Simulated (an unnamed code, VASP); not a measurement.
# One calculation of C, two programs

```xyz
2
Lattice="1.2325 0.7116 3.3614 -1.2325 0.7116 3.3614 0.0000 -1.4232 3.3614" Properties=species:S:1:pos:R:3 pbc="T T T"
C     0.0000    0.0600    1.6800
C     0.0000   -0.0600    8.4042
```

Change from the starting cell: mode 4 frozen in at +0.000 Å and mode 6 at +0.060 Å (largest displacements).

Alike in both runs: task single point; functional PBE; dispersion D3(BJ); k mesh 15 × 15 × 15; occupations gaussian, width 0.05 eV; no spin polarisation.

|  | VASP | unnamed code |
| --- | --- | --- |
| version | VASP 6.6.1 | unnamed code |
| potentials or method | VASP PAW PBE potentials, release 64 (C) | scalar-relativistic, plane waves, PAW |
| plane-wave cutoff (eV) | 520 | 520 |
| valence electrons in the cell | 8 | 8 |

|  | VASP | unnamed code | unnamed code less VASP |
| --- | --- | --- | --- |
| gap on the k mesh at the Fermi level (eV) | 0.49 | 0.49 | 0.000 |
| least direct gap on the mesh (eV) | 0.51 | 0.50 | 0.000 |
| pressure (GPa) | 6.0 | 5.7 | -0.34 |
| traceless stress, the component that is largest in VASP (GPa) | 14.62 | 14.18 | -0.438 |
| rms of the force components (eV/Å) | 3.175 | 3.172 | -0.0037 |

Atom by atom the forces differ by 0.004 eV/Å (rms over components).

Cost of the runs:

- unnamed code: 3.2 s of wall time on 1 thread of an AMD EPYC 9R45 (Zen 5), started by `dft run input.yaml --threads 1 --pin off --max-ram 2048MiB --backend cpu --events-out ev --progress --plain --runs-dir out`.

Each time is that of a single run on a shared host, so it is rough. A time includes anything else that the run computed. The unnamed code was a development build.
